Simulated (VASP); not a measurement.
GdN, 4 atoms in the cell. The typed cell holds 4 atoms: a = 3.569 Å, b = 3.572 Å, c = 5.022 Å, α = 89.91°, β = 89.91°, γ = 89.97°. 

| Item | Value |
| --- | --- |
| Program | VASP 6.6.1 |
| Task | single point |
| Functional | PBE |
| Potentials or basis | VASP PAW PBE potentials, release 64 (Gd, N) |
| Cutoff | 520 eV |
| k mesh | 5 × 5 × 4, shifted |
| Occupations | gaussian, width 0.1323 eV |
| Spin | non-collinear spin, typed start, spin-orbit coupling |
| Starting moments | [[-4.949, 0.006, 4.951], [-4.949, 0.006, 4.951], [0.0, 0.0, 0.0], [0.0, 0.0, 0.0]] μB |
| Dipole correction | no |
| Further INCAR settings | ALGO = Normal; EDIFF = 1e-07; NBANDS = 60 |

Potentials or basis: VASP PAW PBE potentials, release 64 (Gd, N).

Command:

```console
$ cat potpaw_PBE.64/Gd/POTCAR potpaw_PBE.64/N/POTCAR > POTCAR
$ mpirun -np 4 vasp_ncl > vasp.out
```

Hardware: 4 MPI ranks on Intel(R) Xeon(R) Platinum 8259CL CPU @ 2.50GHz (Skylake/Cascade Lake), on a shared host.

Estimate the wall time of this run.

It took 34 min on 4 MPI ranks on Intel(R) Xeon(R) Platinum 8259CL CPU @ 2.50GHz (Skylake/Cascade Lake), on a shared host, peak memory 0.74 GiB a rank. Counts: scf iterations 89, k points 100.
